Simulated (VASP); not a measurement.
# MoSeS in VASP: single point with PBEsol+D4

Aim: the single point of MoSeS with PBEsol+D4.

Everything below comes from runs of VASP 6.6.1. Logs are shortened: lines on timing, memory, paths and dates and some standing lists are left out, and cuts for length are marked.

## (1) The cell of the first run

The cell holds a slab with vacuum, 3 atoms: a = 3.190 Å, b = 3.190 Å, c = 21.400 Å, α = 90.00°, β = 90.00°, γ = 120.00°.

## (2) Single point, PBEsol+D4

File INCAR:

```
SYSTEM = MoSeS
PREC = Accurate
ENCUT = 400
EDIFF = 1E-6
ISMEAR = 0
SIGMA = 0.04
LREAL = .False.
LASPH = .True.
NELM = 120
ALGO = Normal
ISIF = 2
LWAVE = .False.
LCHARG = .True.
LDIPOL = .True.
IDIPOL = 3
DIPOL = 0.5 0.5 0.424
GGA = PS
IVDW = 13
LELF = .True.
LVHAR = .True.
LVACPOTAV = .True.
NBANDS = 20
GGA_COMPAT = .False.
NELMDL = -8
```

File KPOINTS:

```
Automatic mesh
0
Gamma
  12 12 1
  0 0 0
```

File POSCAR:

```
MoSeS
1.0
    3.1904863432      0.0000000000      0.0000000000
   -1.5952431716      2.7630422236      0.0000000000
    0.0000000000      0.0000000000     21.4000000000
S Mo Se
1 1 1
Direct
    0.6666666667      0.3333333333      0.3499930142
    0.3333333333      0.6666666667      0.4213250115
    0.6666666667      0.3333333333      0.5007608565
```

Potentials or basis: VASP PAW PBE potentials, release 64 (S, Mo_sv, Se).

On the command line:

```
> cat potpaw_PBE.64/S/POTCAR potpaw_PBE.64/Mo_sv/POTCAR potpaw_PBE.64/Se/POTCAR > POTCAR
> mpirun -np 1 vasp_std > vasp.out
```

OUTCAR:

```text
SYSTEM = MoSeS
   PREC = Accurate
   ENCUT = 400
   EDIFF = 1E-6
   ISMEAR = 0
   LREAL = .False.
   LASPH = .True.
   NELM = 120
   ISIF = 2
   GGA = PS
   IVDW = 13
   NELMDL = -8

 ion  position               nearest neighbor table
   1  0.667  0.333  0.350-   2 2.39   2 2.39   2 2.39
   2  0.333  0.667  0.421-   1 2.39   1 2.39   1 2.39   3 2.51   3 2.51   3 2.51
   3  0.667  0.333  0.501-   2 2.51   2 2.51   2 2.51

  LATTYP: Found a hexagonal cell.
 ALAT       =     3.1904863432
 C/A-ratio  =     6.7074413422

  Lattice vectors:

 A1 = (   3.1904863432,   0.0000000000,   0.0000000000)
 A2 = (  -1.5952431716,   2.7630422236,   0.0000000000)
 A3 = (   0.0000000000,   0.0000000000,  21.4000000000)

Analysis of symmetry for initial positions (statically):
=====================================================================
 Subroutine PRICEL returns:
 Original cell was already a primitive cell.

 Routine SETGRP: Setting up the symmetry group for a
 hexagonal supercell.

 Subroutine GETGRP returns: Found  6 space group operations
 (whereof  6 operations were pure point group operations)
 out of a pool of 24 trial point group operations.

The static configuration has the point symmetry C_3v.

Analysis of symmetry for dynamics (positions and initial velocities):
=====================================================================
 Subroutine PRICEL returns:
 Original cell was already a primitive cell.

 Routine SETGRP: Setting up the symmetry group for a
 hexagonal supercell.

 Subroutine GETGRP returns: Found  6 space group operations
 (whereof  6 operations were pure point group operations)
 out of a pool of 24 trial point group operations.

The dynamic configuration has the point symmetry C_3v.

 Subroutine INISYM returns: Found  6 space group operations
 (whereof  6 operations are pure point group operations),
 and found     1 'primitive' translations

----------------------------------------------------------------------------------------

                                     Primitive cell

  volume of cell :     188.6506

  direct lattice vectors                    reciprocal lattice vectors
     3.190486343  0.000000000  0.000000000     0.313431838  0.180959956  0.000000000
    -1.595243172  2.763042224  0.000000000     0.000000000  0.361919913  0.000000000
     0.000000000  0.000000000 21.400000000     0.000000000  0.000000000  0.046728972

  length of vectors
     3.190486343  3.190486343 21.400000000     0.361919913  0.361919913  0.046728972

  position of ions in fractional coordinates (direct lattice)
     0.666666667  0.333333333  0.349993014
     0.333333333  0.666666667  0.421325012
     0.666666667  0.333333333  0.500760857

  ion indices of the primitive-cell ions
   primitive index   ion index
                 1           1
                 2           2
                 3           3

----------------------------------------------------------------------------------------

 KPOINTS: Automatic mesh

Automatic generation of k-mesh.
 Grid dimensions read from file:
 generate k-points for:   12   12    1

 Generating k-lattice:

  Cartesian coordinates                     Fractional coordinates (reciprocal lattice)
     0.026119320  0.015079996  0.000000000     0.083333333  0.000000000  0.000000000
     0.000000000  0.030159993  0.000000000     0.000000000  0.083333333  0.000000000
     0.000000000  0.000000000  0.046728972     0.000000000  0.000000000  1.000000000

  Length of vectors
     0.030159993  0.030159993  0.046728972

  Shift w.r.t. Gamma in fractional coordinates (k-lattice)
     0.000000000  0.000000000  0.000000000

 Subroutine IBZKPT returns following result:
 ===========================================

 Found     19 irreducible k-points:

 Following reciprocal coordinates:
            Coordinates               Weight
  0.000000  0.000000  0.000000      1.000000
  0.083333  0.000000  0.000000      6.000000
  0.166667  0.000000  0.000000      6.000000
  0.250000  0.000000  0.000000      6.000000
  0.333333  0.000000  0.000000      6.000000
  0.416667  0.000000  0.000000      6.000000
[... 11 lines left out ...]
  0.333333  0.250000  0.000000     12.000000
  0.333333  0.333333  0.000000      2.000000
   k-points           NKPTS =     19   k-points in BZ     NKDIM =     19   number of bands    NBANDS=     20
   number of dos      NEDOS =    301   number of ions     NIONS =      3
   total plane-waves  NPLWV =  80640
   dimension x,y,z NGX =    24 NGY =   24 NGZ =  140
   dimension x,y,z NGXF=    48 NGYF=   48 NGZF=  280
   ions per type =               1   1   1
   NGX,Y,Z   is equivalent  to a cutoff of  12.51, 12.51, 10.88 a.u.
   NGXF,Y,Z  is equivalent  to a cutoff of  25.01, 25.01, 21.75 a.u.
 SYSTEM =  MoSeS
   PREC   = accura    normal or accurate (medium, high low for compatibility)
   ISTART =      0    job   : 0-new  1-cont  2-samecut
   ICHARG =      2    charge: 1-file 2-atom 10-const
   ISPIN  =      1    spin polarized calculation?
   LNONCOLLINEAR =      F non collinear calculations
   LSORBIT =      F    spin-orbit coupling
   LASPH  =      T    aspherical Exc in radial PAW
   ENCUT  =  400.0 eV  29.40 Ry    5.42 a.u.   5.20  5.20 34.90*2*pi/ulx,y,z
   NELM   =    120;   NELMIN=  2; NELMDL= -8     # of ELM steps
   EDIFF  = 0.1E-05   stopping-criterion for ELM
   LREAL  =      F    real-space projection
   EDIFFG = 0.1E-04   stopping-criterion for IOM
   NSW    =      0    number of steps for IOM
   IBRION =     -1    ionic relax: 0-MD 1-quasi-New 2-CG
   NFREE  =      0    steps in history (QN), initial steepest desc. (CG)
   ISIF   =      2    stress and relaxation
   ISYM   =      2    0-nonsym 1-usesym 2-fastsym
   POTIM  = 0.5000    time-step for ionic-motion
   TEBEG  =    0.0;   TEEND  =   0.0 temperature during run
   PSTRESS=    0.0 pullay stress
   NELECT =      26.0000    total number of electrons
   NUPDOWN=      -1.0000    fix difference up-down
   EMIN   =  10.00;   EMAX   =-10.00  energy-range for DOS
   EFERMI =   0.00;   METHOD = LEGACY
   ISMEAR =     0;   SIGMA  =   0.04  broadening in eV -4-tet -1-fermi 0-gaus
   EFERMI_NEDOS =   21; number of points for ismear=-14 and -15
   IALGO  =     38    algorithm
   IMIX   =      4    mixing-type and parameters
     AMIX     =   0.40;   BMIX     =  1.00
     AMIX_MAG =   1.60;   BMIX_MAG =  1.00
  volume/ion in A,a.u.               =      62.88       424.36
  Fermi-wavevector in a.u.,A,eV,Ry     =   0.845629  1.598007  9.729369  0.715088
  Thomas-Fermi vector in A             =   1.960848
   LORBIT       =      0    0 simple, 1 ext, 2 COOP (PROOUT), +10 PAW based schemes
   GGA     = PS    functional components
   LHFCALC =     F    Hartree Fock is set to
   AEXX    =    0.0000 exact exchange contribution
   IVDW    =    13    specifies the selected vdW correction
   LEPSILON=     F    determine dielectric tensor
   LRPA    =     F    only Hartree local field effects (RPA)
 non-spin polarized calculation
 Gauss-broadening in eV      SIGMA  =   0.04
  energy-cutoff  :      400.00
  volume of cell :      188.65
 maximum number of plane-waves:      3455
 NGX is ok and might be reduce to    24
   NGX = 11   NGY = 11   NGZ = 69

 number of electron      26.0000004 magnetization

 dipolmoment           0.000000      0.000000     -0.034464 electrons x Angstroem

 Free energy of the ion-electron system (eV)
  ---------------------------------------------------
  ext. energy  EPLUGINS =         0.00000000
  ---------------------------------------------------
  free energy    TOTEN  =       -22.47824726 eV

  energy without entropy =      -22.47824726  energy(sigma->0) =      -22.47824726

 E-fermi :  -1.8707     XC(G=0):  -3.7331

 val. band max:       -2.0477859776   @ k =   0.3333   0.3333   0.0000
 cond. band min:      -0.3059772110   @ k =   0.1667   0.1667   0.0000
 fundamental gap:      1.7418087665
 Fermi energy:        -1.8706634183

 k-point     1 :       0.0000    0.0000    0.0000
  band No.  band energies     occupation
      1     -62.6941      2.00000
      2     -36.9225      2.00000
      3     -36.6652      2.00000
      4     -36.6652      2.00000
      5     -16.4632      2.00000
      6     -15.0866      2.00000
[... 12 lines left out ...]
     19       3.6126      0.00000
     20       3.7330      0.00000

 k-point     2 :       0.0833    0.0000    0.0000
  band No.  band energies     occupation
      1     -62.6916      2.00000
      2     -36.9171      2.00000
      3     -36.6906      2.00000
      4     -36.6709      2.00000
      5     -16.3571      2.00000
      6     -15.0340      2.00000
[... 12 lines left out ...]
     19       3.7564      0.00000
     20       3.9285      0.00000

 k-point     3 :       0.1667    0.0000    0.0000
  band No.  band energies     occupation
      1     -62.6848      2.00000
      2     -36.9031      2.00000
      3     -36.7596      2.00000
      4     -36.6867      2.00000
      5     -16.0533      2.00000
      6     -14.8844      2.00000
[... 12 lines left out ...]
     19       4.1573      0.00000
     20       4.3526      0.00000

 k-point     4 :       0.2500    0.0000    0.0000
  band No.  band energies     occupation
      1     -62.6756      2.00000
      2     -36.8838      2.00000
      3     -36.8527      2.00000
      4     -36.7081      2.00000
      5     -15.5973      2.00000
      6     -14.6631      2.00000
[... 12 lines left out ...]
     19       4.7681      0.00000
     20       4.9701      0.00000

 k-point     5 :       0.3333    0.0000    0.0000
  band No.  band energies     occupation
      1     -62.6663      2.00000
      2     -36.9445      2.00000
      3     -36.8644      2.00000
      4     -36.7296      2.00000
      5     -15.0754      2.00000
      6     -14.4160      2.00000
[... 12 lines left out ...]
     19       5.3920      0.00000
     20       5.6177      0.00000

 k-point     6 :       0.4167    0.0000    0.0000
  band No.  band energies     occupation
      1     -62.6594      2.00000
      2     -37.0107      2.00000
      3     -36.8502      2.00000
      4     -36.7451      2.00000
      5     -14.6334      2.00000
      6     -14.2094      2.00000
[... 12 lines left out ...]
     19       5.4442      0.00000
     20       5.6568      0.00000

 k-point     7 :       0.5000    0.0000    0.0000
  band No.  band energies     occupation
      1     -62.6569      2.00000
      2     -37.0347      2.00000
      3     -36.8450      2.00000
      4     -36.7508      2.00000
      5     -14.4565      2.00000
      6     -14.1232      2.00000
[... 12 lines left out ...]
     19       5.6505      0.00000
     20       5.9229      0.00000
[... 162 lines left out ...]
 k-point    15 :       0.3333    0.1667    0.0000
  band No.  band energies     occupation
      1     -62.6569      2.00000
      2     -36.9887      2.00000
      3     -36.8451      2.00000
      4     -36.7986      2.00000
      5     -14.4814      2.00000
      6     -14.1164      2.00000
[... 12 lines left out ...]
     19       6.1009      0.00000
     20       6.6542      0.00000

 k-point    16 :       0.4167    0.1667    0.0000
  band No.  band energies     occupation
      1     -62.6548      2.00000
      2     -37.0046      2.00000
      3     -36.8405      2.00000
      4     -36.8086      2.00000
      5     -14.3278      2.00000
      6     -14.0348      2.00000
[... 12 lines left out ...]
     19       6.6255      0.00000
     20       7.1198      0.00000

 k-point    17 :       0.2500    0.2500    0.0000
  band No.  band energies     occupation
      1     -62.6569      2.00000
      2     -36.9669      2.00000
      3     -36.8451      2.00000
      4     -36.8209      2.00000
      5     -14.4897      2.00000
      6     -14.1139      2.00000
[... 12 lines left out ...]
     19       6.0747      0.00000
     20       6.4594      0.00000

 k-point    18 :       0.3333    0.2500    0.0000
  band No.  band energies     occupation
      1     -62.6535      2.00000
      2     -36.9714      2.00000
      3     -36.8578      2.00000
      4     -36.8379      2.00000
      5     -14.2530      2.00000
      6     -13.9815      2.00000
[... 12 lines left out ...]
     19       5.9236      0.00000
     20       7.0363      0.00000

 k-point    19 :       0.3333    0.3333    0.0000
  band No.  band energies     occupation
      1     -62.6523      2.00000
      2     -36.9436      2.00000
      3     -36.9006      2.00000
      4     -36.8351      2.00000
      5     -14.1693      2.00000
      6     -13.9268      2.00000
[... 12 lines left out ...]
     19       5.1390      0.00000
     20       7.4126      0.00000

------------------------ aborting loop because EDIFF is reached ----------------------------------------

  DFT-D4 for vdW energy calculation

  Edisp (eV):   -0.54025

  FORCE on cell =-STRESS in cart. coord.  units (eV):
  Direction    XX          YY          ZZ          XY          YZ          ZX
  --------------------------------------------------------------------------------------
  -------------------------------------------------------------------------------------
  Total      -0.18696    -0.18696    -0.04546     0.00000     0.00000     0.00000
  in kB      -1.58780    -1.58780    -0.38605     0.00000     0.00000     0.00000
  external pressure =       -1.19 kB  Pullay stress =        0.00 kB

 VOLUME and BASIS-vectors are now :
 -----------------------------------------------------------------------------
  energy-cutoff  :      400.00
  volume of cell :      188.65
      direct lattice vectors                 reciprocal lattice vectors
     3.190486343  0.000000000  0.000000000     0.313431838  0.180959956  0.000000000
    -1.595243172  2.763042224  0.000000000     0.000000000  0.361919913  0.000000000
     0.000000000  0.000000000 21.400000000     0.000000000  0.000000000  0.046728972

 POSITION                                       TOTAL-FORCE (eV/Angst)
 -----------------------------------------------------------------------------------
      1.59524      0.92101      7.48985         0.000000     -0.000000      0.001655
     -0.00000      1.84203      9.01636         0.000000      0.000000     -0.039895
      1.59524      0.92101     10.71628        -0.000000      0.000000      0.038241
 -----------------------------------------------------------------------------------
    total drift:                                0.000000      0.000000      0.000365

  FREE ENERGIE OF THE ION-ELECTRON SYSTEM (eV)
  ---------------------------------------------------
  free  energy   TOTEN  =       -23.0184927825 eV

  energy  without entropy=      -23.0184927825  energy(sigma->0) =      -23.01849278

 vacuum level on the upper side and lower side of the slab         3.255         3.962
```

Run time: 79 s. Hardware: 1 thread of Intel Xeon 8481C, shared host; peak memory 0.27 GiB.

What came out:

```
Free energy                : -23.0185 eV
Largest force              : 0.040 eV/Å
Band gap on the k mesh     : 1.74 eV
Dispersion energy per atom : -0.180 eV
```

Forces on the atoms (eV/Å):
```
S    0.000  0.000  0.002
Mo   0.000  0.000 -0.040
Se   0.000  0.000  0.038
```

Levels at points of the mesh, in eV from the valence-band top:
| k point | band 9 | band 10 | band 11 | band 12 | band 13 | band 14 | band 15 | band 16 | band 17 | band 18 |
| --- | --- | --- | --- | --- | --- | --- | --- | --- | --- | --- |
| (0.00, 0.00, 0.00) | -2.45 | -2.03 | -1.14 | -1.14 | -0.12 | 2.99 | 2.99 | 3.36 | 3.36 | 4.87 |
| (0.50, 0.00, 0.00) | -4.01 | -3.00 | -1.96 | -0.66 | -0.63 | 2.29 | 2.68 | 3.81 | 4.39 | 5.92 |

Caveat: the PAW data sets were made with another functional, which shifts forces and pressure a little.
